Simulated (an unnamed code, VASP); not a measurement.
## One calculation of HfNb2Si2O2, two programs

INCAR

```
PREC     = Accurate       # precision mode
ENCUT    = 520            # plane-wave cutoff, eV
EDIFF    = 1E-6           # SCF threshold, eV
ISMEAR   = 0              # smearing method
SIGMA    = 0.1            # smearing width, eV
LREAL    = False          # projectors in reciprocal space
LASPH    = True           # aspherical terms in the spheres
NELM     = 80             # most SCF steps
ALGO     = Normal         # electronic algorithm
ISIF     = 2              # what is computed and relaxed
LWAVE    = False          # write WAVECAR
LCHARG   = False          # write CHGCAR
GGA      = PE             # functional
NBANDS   = 37             # bands
```

KPOINTS

```
Automatic mesh
0
Gamma
  4 4 4
```

The input POSCAR:

```
HfNb2Si2O2
1.0
   -2.6599253500      2.6599253500      4.3907317500
    2.6599253500     -2.6599253500      4.3907317500
    2.6599253500      2.6599253500     -4.3907317500
Hf Nb Si O
1 2 2 2
Direct
    0.0000000000      0.0000000000      0.0000000000
    0.7500000000      0.2500000000      0.5000000000
    0.2500000000      0.7500000000      0.5000000000
    0.5960189100      0.5960189100      0.0000000000
    0.4039810900      0.4039810900      0.0000000000
    0.7187697800      0.7187697800      0.0000000000
    0.2812302200      0.2812302200      0.0000000000
```

Input for the unnamed code:

```yaml
crystal:
  lattice:
    - [-2.65992535, 2.65992535, 4.39073175]
    - [2.65992535, -2.65992535, 4.39073175]
    - [2.65992535, 2.65992535, -4.39073175]
  atoms:
    - { symbol: Hf, position: [0.0, 0.0, 0.0] }
    - { symbol: Nb, position: [0.75, 0.25, 0.5] }
    - { symbol: Nb, position: [0.25, 0.75, 0.5] }
    - { symbol: Si, position: [0.59601891, 0.59601891, 0.0] }
    - { symbol: Si, position: [0.40398109, 0.40398109, 0.0] }
    - { symbol: O, position: [0.71876978, 0.71876978, 0.0] }
    - { symbol: O, position: [0.28123022, 0.28123022, 0.0] }
basis:
  ecutwfc: 420
kpoints:
  mp_grid: { grid: [4, 4, 4] }
hamiltonian:
  xc: pbe
scf:
  occupations: { method: gaussian, width: 0.1 }
  lower_state_search: "off"
output:
  forces: true
  stress: true
  eigenvalues: true
```

Alike in both runs: task single point; functional PBE; k mesh 4 × 4 × 4; occupations gaussian, width 0.1 eV; no spin polarisation.

|  | VASP | unnamed code |
| --- | --- | --- |
| version | VASP 6.6.1 | unnamed code |
| potentials or method | VASP PAW PBE potentials, release 64 (Hf_pv, Nb_sv, Si, O) | scalar-relativistic, plane waves, PAW |
| plane-wave cutoff (eV) | 520 | 420 |
| valence electrons in the cell | 56 | 72 |

The unnamed code gave:

- gap on the k mesh at the Fermi level (eV): none
- rms of the force components (eV/Å): 37.922

Question: What did VASP give for the same quantities?

Answer: gap on the k mesh at the Fermi level (eV): none; rms of the force components (eV/Å): 33.542.

Atom by atom the forces differ by 4.433 eV/Å (rms over components). A gap of «none» marks a metal or a gap that the smearing closes. VASP's potentials hold 56 valence electrons a cell and the unnamed code's 72, so a difference there can come from the potentials and not from the codes.

The k mesh is coarse, so the values compare programs but aren't converged. Neither program's run includes spin-orbit coupling.

Time and hardware:

|  | unnamed code | VASP |
| --- | --- | --- |
| wall time | 13 s | not given |
| run on | 1 thread | 1 core |
| processor | Intel Xeon at 2.5 GHz (Skylake/Cascade Lake) | Intel Xeon Platinum 8488C (Sapphire Rapids) |
| launch command | `dft run input.yaml --threads 1 --pin off --max-ram 2560MiB --backend cpu --events-out ev --progress --plain --runs-dir out` | `mpirun -np 1 vasp_std > vasp.out` |

Each run was timed once on a host shared with other jobs, which can slow it. A run may also have computed things that aren't shown. The unnamed code was a development build.
